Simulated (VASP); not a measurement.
# C (Fd-3m) in VASP: single point with PBE

Aim: the single point of C with PBE.

Program: VASP 6.6.1. These are calculated values, not measurements. Logs are shortened: lines on timing, memory, paths and dates and some standing lists are left out, and cuts for length are marked.

### 1 The cell of the first run

The structure is cubic, space group Fd-3m (No. 227). Conventional cell: a = 3.572 Å, b = 3.572 Å, c = 3.572 Å, α = 90.00°, β = 90.00°, γ = 90.00°. C (site symmetry -43m) has 4 C at 1.55 Å within 2.1 Å.

### 2 Single point, PBE

The input, INCAR:

```
PREC     = Accurate       # precision mode
ENCUT    = 600            # plane-wave cutoff, eV
EDIFF    = 1E-6           # SCF threshold, eV
ISMEAR   = 0              # smearing method
SIGMA    = 0.02           # smearing width, eV
LREAL    = False          # projectors in reciprocal space
LASPH    = True           # aspherical terms in the spheres
NELM     = 120            # most SCF steps
ALGO     = Normal         # electronic algorithm
ISIF     = 2              # what is computed and relaxed
LWAVE    = False          # write WAVECAR
LCHARG   = True           # write CHGCAR
GGA      = PE             # functional
LELF     = True           # ELF
LVHAR    = True         
NBANDS   = 11             # bands
GGA_COMPAT= False
```

The input, KPOINTS:

```
Automatic mesh
0
Gamma
  12 12 12
```

The input, POSCAR:

```
C
1.0
    0.0000000000      1.7857921264      1.7857921264
    1.7857921264      0.0000000000      1.7857921264
    1.7857921264      1.7857921264      0.0000000000
C
2
Direct
    0.0000000000      0.0000000000      0.0000000000
    0.2500000000      0.2500000000      0.2500000000
```

Potentials or basis: VASP PAW PBE potentials, release 64 (C).

Launch:

```bash
$ cat potpaw_PBE.64/C/POTCAR > POTCAR
$ mpirun -np 1 vasp_std > vasp.out
```

OUTCAR:

```text
PREC = Accurate
   ENCUT = 600
   EDIFF = 1E-6
   ISMEAR = 0
   LREAL = False
   LASPH = True
   NELM = 120
   ISIF = 2
   GGA = PE

 ion  position               nearest neighbor table
   1  0.000  0.000  0.000-   2 1.55   2 1.55   2 1.55   2 1.55
   2  0.250  0.250  0.250-   1 1.55   1 1.55   1 1.55   1 1.55

  LATTYP: Found a face centered cubic cell.
 ALAT       =     3.5715842528

  Lattice vectors:

 A1 = (   0.0000000000,   1.7857921264,   1.7857921264)
 A2 = (   1.7857921264,   0.0000000000,   1.7857921264)
 A3 = (   1.7857921264,   1.7857921264,   0.0000000000)

Analysis of symmetry for initial positions (statically):
=====================================================================
 Subroutine PRICEL returns:
 Original cell was already a primitive cell.

 Routine SETGRP: Setting up the symmetry group for a
 face centered cubic supercell.

 Subroutine GETGRP returns: Found 48 space group operations
 (whereof 24 operations were pure point group operations)
 out of a pool of 48 trial point group operations.

The static configuration has the point symmetry T_d .
 The point group associated with its full space group is O_h .

Analysis of symmetry for dynamics (positions and initial velocities):
=====================================================================
 Subroutine PRICEL returns:
 Original cell was already a primitive cell.

 Routine SETGRP: Setting up the symmetry group for a
 face centered cubic supercell.

 Subroutine GETGRP returns: Found 48 space group operations
 (whereof 24 operations were pure point group operations)
 out of a pool of 48 trial point group operations.

The dynamic configuration has the point symmetry T_d .
 The point group associated with its full space group is O_h .

 Subroutine INISYM returns: Found 48 space group operations
 (whereof 24 operations are pure point group operations),
 and found     1 'primitive' translations

----------------------------------------------------------------------------------------

                                     Primitive cell

  volume of cell :      11.3900

  direct lattice vectors                    reciprocal lattice vectors
     0.000000000  1.785792126  1.785792126    -0.279987795  0.279987795  0.279987795
     1.785792126  0.000000000  1.785792126     0.279987795 -0.279987795  0.279987795
     1.785792126  1.785792126  0.000000000     0.279987795  0.279987795 -0.279987795

  length of vectors
     2.525491445  2.525491445  2.525491445     0.484953087  0.484953087  0.484953087

  position of ions in fractional coordinates (direct lattice)
     0.000000000  0.000000000  0.000000000
     0.250000000  0.250000000  0.250000000

  ion indices of the primitive-cell ions
   primitive index   ion index
                 1           1
                 2           2

----------------------------------------------------------------------------------------

 KPOINTS: Automatic mesh

Automatic generation of k-mesh.
 Grid dimensions read from file:
 generate k-points for:   12   12   12

 Generating k-lattice:

  Cartesian coordinates                     Fractional coordinates (reciprocal lattice)
    -0.023332316  0.023332316  0.023332316     0.083333333  0.000000000  0.000000000
     0.023332316 -0.023332316  0.023332316     0.000000000  0.083333333  0.000000000
     0.023332316  0.023332316 -0.023332316     0.000000000  0.000000000  0.083333333

  Length of vectors
     0.040412757  0.040412757  0.040412757

  Shift w.r.t. Gamma in fractional coordinates (k-lattice)
     0.000000000  0.000000000  0.000000000

 Subroutine IBZKPT returns following result:
 ===========================================

 Found     72 irreducible k-points:

 Following reciprocal coordinates:
            Coordinates               Weight
  0.000000  0.000000  0.000000      1.000000
  0.083333  0.000000  0.000000      8.000000
  0.166667  0.000000  0.000000      8.000000
  0.250000  0.000000  0.000000      8.000000
  0.333333  0.000000  0.000000      8.000000
  0.416667  0.000000  0.000000      8.000000
[... 16 lines left out ...]
  0.500000  0.166667  0.000000     24.000000
 -0.416667  0.166667  0.000000     24.000000
 [... further k-points ...]
   k-points           NKPTS =     72   k-points in BZ     NKDIM =     72   number of bands    NBANDS=     11
   number of dos      NEDOS =    301   number of ions     NIONS =      2
   total plane-waves  NPLWV =   8000
   dimension x,y,z NGX =    20 NGY =   20 NGZ =   20
   dimension x,y,z NGXF=    40 NGYF=   40 NGZF=   40
   ions per type =               2
   NGX,Y,Z   is equivalent  to a cutoff of  13.17, 13.17, 13.17 a.u.
   NGXF,Y,Z  is equivalent  to a cutoff of  26.33, 26.33, 26.33 a.u.
 SYSTEM =  unknown system
   PREC   = accura    normal or accurate (medium, high low for compatibility)
   ISTART =      0    job   : 0-new  1-cont  2-samecut
   ICHARG =      2    charge: 1-file 2-atom 10-const
   ISPIN  =      1    spin polarized calculation?
   LNONCOLLINEAR =      F non collinear calculations
   LSORBIT =      F    spin-orbit coupling
   LASPH  =      T    aspherical Exc in radial PAW
   ENCUT  =  600.0 eV  44.10 Ry    6.64 a.u.   5.04  5.04  5.04*2*pi/ulx,y,z
   NELM   =    120;   NELMIN=  2; NELMDL= -5     # of ELM steps
   EDIFF  = 0.1E-05   stopping-criterion for ELM
   LREAL  =      F    real-space projection
   EDIFFG = 0.1E-04   stopping-criterion for IOM
   NSW    =      0    number of steps for IOM
   IBRION =     -1    ionic relax: 0-MD 1-quasi-New 2-CG
   NFREE  =      0    steps in history (QN), initial steepest desc. (CG)
   ISIF   =      2    stress and relaxation
   ISYM   =      2    0-nonsym 1-usesym 2-fastsym
   POTIM  = 0.5000    time-step for ionic-motion
   TEBEG  =    0.0;   TEEND  =   0.0 temperature during run
   PSTRESS=    0.0 pullay stress
   NELECT =       8.0000    total number of electrons
   NUPDOWN=      -1.0000    fix difference up-down
   EMIN   =  10.00;   EMAX   =-10.00  energy-range for DOS
   EFERMI =   0.00;   METHOD = LEGACY
   ISMEAR =     0;   SIGMA  =   0.02  broadening in eV -4-tet -1-fermi 0-gaus
   EFERMI_NEDOS =   21; number of points for ismear=-14 and -15
   IALGO  =     38    algorithm
   IMIX   =      4    mixing-type and parameters
     AMIX     =   0.40;   BMIX     =  1.00
     AMIX_MAG =   1.60;   BMIX_MAG =  1.00
  volume/ion in A,a.u.               =       5.69        38.43
  Fermi-wavevector in a.u.,A,eV,Ry     =   1.455226  2.749979 28.812842  2.117684
  Thomas-Fermi vector in A             =   2.572286
   LORBIT       =      0    0 simple, 1 ext, 2 COOP (PROOUT), +10 PAW based schemes
   GGA     = PE    functional components
   LHFCALC =     F    Hartree Fock is set to
   AEXX    =    0.0000 exact exchange contribution
   IVDW    =     0    specifies the selected vdW correction
   LEPSILON=     F    determine dielectric tensor
   LRPA    =     F    only Hartree local field effects (RPA)
 non-spin polarized calculation
 Gauss-broadening in eV      SIGMA  =   0.02
  energy-cutoff  :      600.00
  volume of cell :       11.39
 maximum number of plane-waves:       392
   NGX =  9   NGY =  9   NGZ =  9

 number of electron       7.9999999 magnetization

 Free energy of the ion-electron system (eV)
  ---------------------------------------------------
  ext. energy  EPLUGINS =         0.00000000
  ---------------------------------------------------
  free energy    TOTEN  =       -18.19049245 eV

  energy without entropy =      -18.19049245  energy(sigma->0) =      -18.19049245

 E-fermi :   9.7729     XC(G=0): -13.2303

 val. band max:        9.6696975358   @ k =   0.0000   0.0000   0.0000
 cond. band min:      13.8139354380   @ k =   0.3333   0.3333   0.0000
 fundamental gap:      4.1442379022
 Fermi energy:         9.7728968800

 k-point     1 :       0.0000    0.0000    0.0000
  band No.  band energies     occupation
      1     -11.7521      2.00000
      2       9.6697      2.00000
      3       9.6697      2.00000
      4       9.6697      2.00000
      5      15.2487      0.00000
      6      15.2487      0.00000
      7      15.2487      0.00000
      8      22.9078      0.00000
      9      28.9127      0.00000
     10      36.1612      0.00000
     11      36.1612      0.00000

 k-point     2 :       0.0833    0.0000    0.0000
  band No.  band energies     occupation
      1     -11.5605      2.00000
      2       8.4475      2.00000
      3       9.3484      2.00000
      4       9.3484      2.00000
      5      15.6696      0.00000
      6      15.6696      0.00000
      7      15.9584      0.00000
      8      23.0753      0.00000
      9      29.2322      0.00000
     10      34.0433      0.00000
     11      34.0433      0.00000

 k-point     3 :       0.1667    0.0000    0.0000
  band No.  band energies     occupation
      1     -10.9876      2.00000
      2       5.9249      2.00000
      3       8.6508      2.00000
      4       8.6508      2.00000
      5      16.5847      0.00000
      6      16.5847      0.00000
      7      17.0372      0.00000
      8      23.5588      0.00000
      9      29.9007      0.00000
     10      32.4520      0.00000
     11      32.4520      0.00000
[... 267 lines left out ...]
 k-point    23 :       0.5000    0.1667    0.0000
  band No.  band energies     occupation
      1      -6.0193      2.00000
      2      -2.3063      2.00000
      3       4.6971      2.00000
      4       5.7194      2.00000
      5      16.7527      0.00000
      6      20.3615      0.00000
      7      20.8437      0.00000
      8      23.9145      0.00000
      9      29.7582      0.00000
     10      33.4065      0.00000
     11      36.2032      0.00000

 k-point    24 :      -0.4167    0.1667    0.0000
  band No.  band energies     occupation
      1      -5.5928      2.00000
      2      -2.8187      2.00000
      3       4.2127      2.00000
      4       6.0961      2.00000
      5      17.1886      0.00000
      6      19.8734      0.00000
      7      20.8216      0.00000
      8      25.0589      0.00000
      9      29.0679      0.00000
     10      33.8107      0.00000
     11      34.1588      0.00000

 [... further k-points ...]

------------------------ aborting loop because EDIFF is reached ----------------------------------------

  FORCE on cell =-STRESS in cart. coord.  units (eV):
  Direction    XX          YY          ZZ          XY          YZ          ZX
  --------------------------------------------------------------------------------------
  -------------------------------------------------------------------------------------
  Total       -0.0005256     -0.0005256     -0.0005256      0.0000000      0.0000000      0.0000000
  in kB       -0.0739317     -0.0739317     -0.0739317      0.0000000      0.0000000      0.0000000
  external PRESSURE =      -0.0739317 kB  Pullay stress =       0.0000000 kB

 VOLUME and BASIS-vectors are now :
 -----------------------------------------------------------------------------
  energy-cutoff  :      600.00
  volume of cell :       11.39
      direct lattice vectors                 reciprocal lattice vectors
     0.000000000  1.785792126  1.785792126    -0.279987795  0.279987795  0.279987795
     1.785792126  0.000000000  1.785792126     0.279987795 -0.279987795  0.279987795
     1.785792126  1.785792126  0.000000000     0.279987795  0.279987795 -0.279987795

 POSITION                                       TOTAL-FORCE (eV/Angst)
 -----------------------------------------------------------------------------------
      0.00000      0.00000      0.00000         0.000000      0.000000      0.000000
      0.89290      0.89290      0.89290        -0.000000     -0.000000     -0.000000
 -----------------------------------------------------------------------------------
    total drift:                                0.000000      0.000000      0.000000

  FREE ENERGIE OF THE ION-ELECTRON SYSTEM (eV)
  ---------------------------------------------------
  free  energy   TOTEN  =       -18.1904924484 eV

  energy  without entropy=      -18.1904924484  energy(sigma->0) =      -18.19049245
```

Run time: 4.9 s. Hardware: 1 thread of Intel Xeon 8481C, shared host; peak memory 0.12 GiB.

Results:

* Free energy: -18.1905 eV
* Pressure: 0.0 GPa
* Band gap on the k mesh: 4.14 eV (least direct gap 5.58 eV)

A k mesh can miss the band edges.
